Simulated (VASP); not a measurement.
Runs of VASP 6.6.1 on Ba2SeO. It takes space group P4/mmm (No. 123, tetragonal). The conventional cell has a = 4.401 Å, b = 4.401 Å, c = 6.235 Å, α = 90.00°, β = 90.00°, γ = 90.00°. Within 4.1 Å of O (site symmetry 4/mmm) lie 6 Ba at 3.11 to 3.12 Å. Within 4.1 Å of Ba (site symmetry 4/mmm) lie 4 Se at 3.11 Å and 2 O at 3.12 Å. Ba (site symmetry 4/mmm) has 4 O at 3.11 Å and 2 Se at 3.12 Å within 4.1 Å. Within 4.1 Å of Se (site symmetry 4/mmm) lie 6 Ba at 3.11 to 3.12 Å. 

```tsv
level	potentials or basis	k mesh	cutoff (eV)	gap on the mesh (eV)	pressure (GPa)
PBE	VASP PAW PBE potentials, release 64 (O, Ba_sv, Se)	4 × 4 × 4	600	1.41	1.1
r2SCAN	VASP PAW PBE potentials, release 64 (O, Ba_sv, Se)	4 × 4 × 2	660	1.75	1.0
PBE	VASP PAW PBE potentials, release 64 (O, Ba_sv, Se)	6 × 6 × 4	600	1.41	1.1
LDA	VASP PAW LDA potentials, release 64 (O, Ba_sv, Se)	4 × 4 × 2	600	1.37	(a)
PBE	VASP PAW PBE potentials, release 64 (O, Ba_sv, Se)	4 × 4 × 2	600	(b)	1.4
```

Alike in all rows: task single point; no spin polarisation; cell as given; smearing gaussian 0.01 eV.

Question: Estimate the missing entries.

Answer: (a) -2.2; (b) 1.40.

Caveats: some runs use coarse meshes; spin-orbit coupling is left out, which moves the levels of the heavy elements; the PAW data sets were made with another functional, which shifts forces and pressure a little (at least some runs).

A k mesh can miss the band edges, and the runs leave out spin-orbit coupling on Ba, Se.

Wall times with 4 atoms in the input: LDA single point, 52 s; PBE single point (3 runs), 37 s to 2.1 min each; r2SCAN single point, 3.2 min. They ran on one MPI rank of Intel Xeon (Emerald Rapids) or Intel Xeon 8481C. Launch command: `mpirun -np 1 vasp_std > vasp.out`. This isn't a like-for-like benchmark. The hosts were shared, so the times are rough.
